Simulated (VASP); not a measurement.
A run of VASP 6.6.1 is set up as follows.

The input INCAR:

```
SYSTEM = LiNbO3
ALGO = Normal ; EDIFF = 1E-6
ENCUT = 520 ; ISIF = 2
ISMEAR = 0 ; LASPH = .True.
LCHARG = .False. ; LREAL = .False.
LWAVE = .False. ; NBANDS = 45
NELM = 60 ; PREC = Accurate
SIGMA = 0.1
```

Contents of KPOINTS:

```
k-points
0
Gamma
  6 6 6
  0 0 0
```

File POSCAR:

```
LiNbO3
1.0
    2.5770834800      1.4878798400      4.6625706200
   -2.5770834800      1.4878798400      4.6625706200
    0.0000000000     -2.9757596800      4.6625706200
Li Nb O
2 2 6
Direct
    0.7054734700      0.7054734700      0.7054734700
    0.2054734700      0.2054734700      0.2054734700
    0.9875072800      0.9875072800      0.9875072800
    0.4875072800      0.4875072800      0.4875072800
    0.8824795800      0.2700917500      0.6208967100
    0.6208967100      0.8824795800      0.2700917500
    0.2700917500      0.6208967100      0.8824795800
    0.7700917500      0.3824795800      0.1208967100
    0.3824795800      0.1208967100      0.7700917500
    0.1208967100      0.7700917500      0.3824795800
```

Potentials or basis: VASP PAW LDA potentials, release 64 (Li_sv, Nb_sv, O).

Run with:

```console
$ cat potpaw_LDA.64/Li_sv/POTCAR potpaw_LDA.64/Nb_sv/POTCAR potpaw_LDA.64/O/POTCAR > POTCAR
$ mpirun -np 1 vasp_std > vasp.out
```

Problem. Estimate the band gap on the k mesh.

Solution. 3.40 eV (least direct gap 3.45 eV).

Problem. Estimate the largest force.

Solution. 0.566 eV/Å.

Forces on the atoms (eV/Å):
```
Li   0.000  0.000 -0.016
Li   0.000  0.000 -0.016
Nb   0.000  0.000 -0.075
Nb   0.000  0.000 -0.075
O    0.080 -0.559  0.030
O    0.444  0.349  0.030
O   -0.525  0.210  0.030
O   -0.080 -0.559  0.030
O   -0.444  0.349  0.030
O    0.525  0.210  0.030
```

 A k mesh can miss the band edges.

Cost: the LDA single point behind this (10 atoms in its input) took 4.1 min of wall time on one MPI rank of Intel Xeon Platinum 8259CL (Skylake/Cascade Lake). The host was shared, so the time is rough.
